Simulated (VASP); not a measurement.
# HC18F in VASP: further runs, part 2 of 2

VASP 6.6.1.

## 3. Single point, PBE+D3(BJ)

File INCAR:

```
PREC = Accurate
ENCUT = 1010
EDIFF = 1E-6
ISMEAR = 0
SIGMA = 0.02
LREAL = Auto
LASPH = T
NELM = 120
ALGO = Normal
ISIF = 2
LWAVE = F
LCHARG = F
GGA = PE
IVDW = 12
NBANDS = 56
GGA_COMPAT = F
NELMDL = -8
```

File KPOINTS:

```
Automatic mesh
0
Gamma
  2 2 1
```

File POSCAR:

```
HC18F
1.0
    7.3980000000      0.0000000000      0.0000000000
   -3.6990000000      6.4068560000      0.0000000000
    0.0000000000      0.0000000000     11.0000000000
C F H
18 1 1
Direct
    0.0133482720     -0.0063216091      0.0855570570
    0.2329242016      0.1036553560      0.0856655805
    0.0110742894      0.3252671877      0.0856991770
    0.2352526413      0.4372859662      0.0856639255
    0.0113488023      0.6606791199      0.0856747460
    0.2345546165      0.7721823697      0.0860038910
    0.3446191620     -0.0076986007      0.0858633469
    0.5688698739      0.1042174628      0.0856753981
    0.3451285113      0.3276479675      0.0856782320
    0.5679452767      0.4390209933      0.0856947027
    0.3468848701      0.6600876471      0.0856408149
    0.5663877675      0.7700961616      0.0855473510
    0.6784481865     -0.0057311735      0.0855756687
    0.9012818006      0.1056872024      0.0856397496
    0.6800529241      0.3270349416      0.0856922090
    0.8995784849      0.4366732077      0.0856861913
    0.6777376108      0.6585980558      0.0855929992
    0.9018288324      0.7706784301      0.0855505133
    0.2666080828      0.8438682121      0.3698572328
    0.2657412935      0.8430684016      0.2844050135
```

Potentials or basis: VASP PAW PBE potentials, release 64 (C_h, F_h, H_h).

Started as:

```sh
$ cat potpaw_PBE.64/C_h/POTCAR potpaw_PBE.64/F_h/POTCAR potpaw_PBE.64/H_h/POTCAR > POTCAR
$ mpirun -np 1 vasp_std > vasp.out
```

OUTCAR:

```text
PREC = Accurate
   ENCUT = 1010
   EDIFF = 1E-6
   ISMEAR = 0
   LREAL = Auto
   LASPH = T
   NELM = 120
   ISIF = 2
   GGA = PE
   IVDW = 12
   NELMDL = -8
 IVDW          = 12

 ion  position               nearest neighbor table
   1  0.013  0.994  0.086-   2 1.41  18 1.43  14 1.44
   2  0.233  0.104  0.086-   1 1.41   7 1.43   9 1.44
   3  0.011  0.325  0.086-  14 1.41  16 1.43   4 1.44
   4  0.235  0.437  0.086-   9 1.41  11 1.43   3 1.44
   5  0.011  0.661  0.086-  18 1.41   6 1.43  16 1.44
   6  0.235  0.772  0.086-   7 1.41   5 1.43  11 1.44
[... 10 lines left out ...]
  17  0.678  0.659  0.086-  10 1.41  12 1.43  18 1.44
  18  0.902  0.771  0.086-   5 1.41   1 1.43  17 1.44
  19  0.267  0.844  0.370-  20 0.94
  20  0.266  0.843  0.284-  19 0.94

  LATTYP: Found a hexagonal cell.
 ALAT       =     7.3980000000
 C/A-ratio  =     1.4868883482

  Lattice vectors:

 A1 = (   7.3980000000,   0.0000000000,   0.0000000000)
 A2 = (  -3.6990000000,   6.4068560000,   0.0000000000)
 A3 = (   0.0000000000,   0.0000000000,  11.0000000000)

Analysis of symmetry for initial positions (statically):
=====================================================================
 Subroutine PRICEL returns:
 Original cell was already a primitive cell.

 Routine SETGRP: Setting up the symmetry group for a
 hexagonal supercell.

 Subroutine GETGRP returns: Found  1 space group operations
 (whereof  1 operations were pure point group operations)
 out of a pool of 24 trial point group operations.

The static configuration has the point symmetry C_1 .

Analysis of symmetry for dynamics (positions and initial velocities):
=====================================================================
 Subroutine PRICEL returns:
 Original cell was already a primitive cell.

[... 144 lines left out ...]
  Fermi-wavevector in a.u.,A,eV,Ry     =   0.876437  1.656226 10.451210  0.768142
  Thomas-Fermi vector in A             =   1.996247
   LORBIT       =      0    0 simple, 1 ext, 2 COOP (PROOUT), +10 PAW based schemes
   GGA     = PE    functional components
   LHFCALC =     F    Hartree Fock is set to
   AEXX    =    0.0000 exact exchange contribution
   IVDW    =    12    specifies the selected vdW correction
   LEPSILON=     F    determine dielectric tensor
   LRPA    =     F    only Hartree local field effects (RPA)
 non-spin polarized calculation
 Gauss-broadening in eV      SIGMA  =   0.02
  energy-cutoff  :     1010.00
  volume of cell :      521.38
 maximum number of plane-waves:     38046
 NGX is ok and might be reduce to    80

 number of electron      80.0000001 magnetization

 Free energy of the ion-electron system (eV)
  ---------------------------------------------------
  ext. energy  EPLUGINS =         0.00000000
  ---------------------------------------------------
  free energy    TOTEN  =      -173.95385410 eV

  energy without entropy =     -173.95385410  energy(sigma->0) =     -173.95385410

 E-fermi :  -1.5228     XC(G=0):  -4.3235

 val. band max:       -1.6162069098   @ k =   0.0000   0.0000   0.0000
 cond. band min:      -1.4291678059   @ k =   0.0000   0.0000   0.0000
 fundamental gap:      0.1870391038
 Fermi energy:        -1.5228126785

 k-point     1 :       0.0000    0.0000    0.0000
  band No.  band energies     occupation
      1     -26.4201      2.00000
      2     -21.0540      2.00000
      3     -18.5612      2.00000
      4     -18.5141      2.00000
      5     -18.5034      2.00000
      6     -18.4748      2.00000
[... 209 lines left out ...]
     51       4.6038      0.00000
     52       4.7999      0.00000
 [bands above 52 left out]

------------------------ aborting loop because EDIFF is reached ----------------------------------------

 Edisp (eV)   -1.70097

 E8    (eV) :    -0.5217

  FORCE on cell =-STRESS in cart. coord.  units (eV):
  Direction    XX          YY          ZZ          XY          YZ          ZX
  --------------------------------------------------------------------------------------
  -------------------------------------------------------------------------------------
  Total       0.38943     0.42481    -0.23215     0.00538     0.00396    -0.00211
  in kB       1.19670     1.30543    -0.71339     0.01654     0.01217    -0.00649
  external pressure =        0.60 kB  Pullay stress =        0.00 kB

 VOLUME and BASIS-vectors are now :
 -----------------------------------------------------------------------------
  energy-cutoff  :     1010.00
  volume of cell :      521.38
      direct lattice vectors                 reciprocal lattice vectors
     7.398000000  0.000000000  0.000000000     0.135171668  0.078041398  0.000000000
    -3.699000000  6.406856000  0.000000000     0.000000000  0.156082796  0.000000000
     0.000000000  0.000000000 11.000000000     0.000000000  0.000000000  0.090909091

 POSITION                                       TOTAL-FORCE (eV/Angst)
 -----------------------------------------------------------------------------------
     -3.57687      6.36635      0.94113        -0.005255     -0.000552     -0.000070
      1.33975      0.66410      0.94232         0.002131      0.006044     -0.001675
     -1.12124      2.08394      0.94269         0.009011      0.011466      0.001246
      0.12288      2.80163      0.94230        -0.014397     -0.003972      0.000522
     -2.35989      4.23288      0.94242         0.004212     -0.009446      0.000069
     -1.12107      4.94726      0.94604         0.002214     -0.009822      0.000750
[... 12 lines left out ...]
     -1.14910      5.40654      4.06843        -0.001848     -0.000248     -0.041559
     -1.15256      5.40142      3.12846         0.001185      0.000675      0.041902
 -----------------------------------------------------------------------------------
    total drift:                               -0.001143     -0.000587     -0.002290

  FREE ENERGIE OF THE ION-ELECTRON SYSTEM (eV)
  ---------------------------------------------------
  free  energy   TOTEN  =      -175.6548233939 eV

  energy  without entropy=     -175.6548233939  energy(sigma->0) =     -175.65482339
```

OSZICAR:

```text
N       E                     dE             d eps       ncg     rms          rms(c)
DAV:   1     0.864211283002E+03    0.86421E+03   -0.45463E+04   448   0.193E+03
DAV:   2     0.149784539366E+02   -0.84923E+03   -0.79002E+03   680   0.328E+02
DAV:   3    -0.177243805304E+03   -0.19222E+03   -0.19075E+03   568   0.160E+02
[... 17 lines left out ...]
DAV:  21    -0.173953834842E+03   -0.37971E-04   -0.43407E-06   464   0.562E-03    0.112E-03
DAV:  22    -0.173953845551E+03   -0.10709E-04   -0.12318E-06   424   0.333E-03    0.636E-04
DAV:  23    -0.173953851836E+03   -0.62848E-05   -0.11713E-06   368   0.264E-03    0.416E-04
DAV:  24    -0.173953853701E+03   -0.18649E-05   -0.16489E-07   376   0.131E-03    0.316E-04
DAV:  25    -0.173953854103E+03   -0.40213E-06   -0.57082E-08   352   0.781E-04
   1 F= -.17565482E+03 E0= -.17565482E+03  d E =-.180470E-11
```

stdout:

```text
POSCAR found type information on POSCAR C F H
 POSCAR found :  3 types and      20 ions
 scaLAPACK will be used
 LDA part: xc-table for (Slater+PW92), standard interpolation
 POSCAR, INCAR and KPOINTS ok, starting setup
 FFT: planning ... GRIDC
 FFT: planning ... GRID_SOFT
 FFT: planning ... GRID
 WAVECAR not read
 entering main loop
```

Run time: 13 min. Hardware: 1 thread of Intel Xeon Platinum 8488C (Sapphire Rapids), shared host; peak memory 1.4 GiB.

Results:

* Free energy: -175.6548 eV
* Largest force: 0.042 eV/Å
* Band gap on the k mesh: 0.19 eV
* Dispersion energy per atom: -0.085 eV

Forces in eV/Å, atoms in the order of the input:
```
C   -0.005 -0.001  0.000
C    0.002  0.006 -0.002
C    0.009  0.011  0.001
C   -0.014 -0.004  0.001
C    0.004 -0.009  0.000
C    0.002 -0.010  0.001
C   -0.001  0.007  0.000
C   -0.007  0.004 -0.001
C    0.002 -0.010 -0.001
C    0.010 -0.006  0.000
C   -0.012 -0.001  0.000
C    0.008  0.010 -0.001
C    0.007 -0.009  0.000
C    0.004 -0.007  0.000
C   -0.013  0.000  0.000
C    0.006  0.011  0.000
C    0.007  0.006  0.000
C   -0.008  0.001  0.000
F   -0.002  0.000 -0.042
H    0.001  0.001  0.042
```

Levels at points of the mesh, in eV from the valence-band top:
```tsv
k point	band 37	band 38	band 39	band 40	band 41	band 42	band 43	band 44
(0.00, 0.00, 0.00)	-2.96	-2.96	-0.06	0.00	0.19	0.22	3.44	4.79
(0.50, 0.00, 0.00)	-2.58	-2.53	-2.52	-2.26	1.77	2.54	2.58	2.64
(0.00, 0.50, 0.00)	-2.58	-2.55	-2.53	-2.26	1.75	2.54	2.57	2.64
(0.50, 0.50, 0.00)	-2.58	-2.53	-2.51	-2.26	1.77	2.54	2.58	2.63
```

Caveat: the k points lie up to 0.49 Å⁻¹ apart; there is no dipole correction, which matters where the two faces differ.
